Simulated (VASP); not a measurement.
A run of VASP 6.6.1:

INCAR

```
SYSTEM = Ti
  PREC = Accurate
  ENCUT = 520
  EDIFF = 1E-7
  ISMEAR = 0
  SIGMA = 0.15
  LREAL = .FALSE.
  LASPH = .TRUE.
  NELM = 100
  ALGO = Fast
  ISIF = 2
  LWAVE = .FALSE.
  LCHARG = .FALSE.
  GGA = PE
  NBANDS = 12
```

File KPOINTS:

```
regular mesh
0
G
  18 18 18
  0 0 0
```

POSCAR

```
Ti
1.0
    0.0000000000      2.1518670410      2.0558584513
    1.9119483597      0.0000000000      2.0558584513
    1.9119483597      2.1518670410      0.0000000000
Ti
1
Direct
    0.0000000000      0.0000000000      0.0000000000
```

Potentials or basis: VASP PAW PBE potentials, release 64 (Ti_sv).

Launch:

```console
$ cat potpaw_PBE.64/Ti_sv/POTCAR > POTCAR
$ mpirun -np 1 vasp_std > vasp.out
```

Hardware: 1 thread of Intel(R) Xeon(R) Platinum 8488C (Sapphire Rapids), with other jobs on the host.

How long does it take, and how much memory?

Wall time 3 min on 1 thread of Intel(R) Xeon(R) Platinum 8488C (Sapphire Rapids) (shared host), peak memory 0.28 GiB. Counts: scf iterations 26, k points 865.
